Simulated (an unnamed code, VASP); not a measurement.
## TaC in VASP and in the unnamed code

```
CELL_PARAMETERS angstrom
0.00000 2.23770 2.23770
2.23770 0.00000 2.23770
2.23770 2.23770 0.00000
ATOMIC_POSITIONS crystal
Ta 0.00000 0.00000 0.00000
C 0.50000 0.50000 0.50000
```

Alike in both runs: functional PBE; k mesh 16 × 16 × 16; occupations gaussian, width 0.1 eV; no spin polarisation.

The unnamed code relaxed the structure, and its values are those at the end. VASP's run is a single point on that final structure, the one shown.

|  | VASP | unnamed code |
| --- | --- | --- |
| version | VASP 6.6.1 | unnamed code |
| potentials or method | VASP PAW PBE potentials, release 64 (Ta_pv, C) | scalar-relativistic, plane waves, PAW |
| plane-wave cutoff (eV) | 600 | 420 |
| valence electrons in the cell | 15 | 17 |

VASP gave:

| Property | Result |
| --- | --- |
| gap on the k mesh at the Fermi level (eV) | none |
| pressure (GPa) | 0.6 |

What did the unnamed code give for the same quantities?

gap on the k mesh at the Fermi level (eV): none; pressure (GPa): 0.0.

A gap of «none» marks a metal or a gap that the smearing closes. VASP's potentials hold 15 valence electrons a cell and the unnamed code's 17, so a difference there can come from the potentials and not from the codes.

Neither program's run includes spin-orbit coupling.

How long it took:

|  | VASP | unnamed code |
| --- | --- | --- |
| wall time | not given | 4.4 s |
| run on | 1 core | 1 thread |
| processor | virtual AMD Turin | AMD EPYC 9R45 (Zen 5) |
| launch command | `mpirun -np 1 vasp_std > vasp.out` | `dft run input.yaml --threads 1 --pin off --max-ram 2560MiB --backend cpu --events-out ev --progress --plain --runs-dir out` |

Each time is that of a single run on a host shared with other jobs, which can slow it. The unnamed code's time covers its whole relaxation, of 4 steps. The unnamed code was a development build. These times show the scale of the cost.
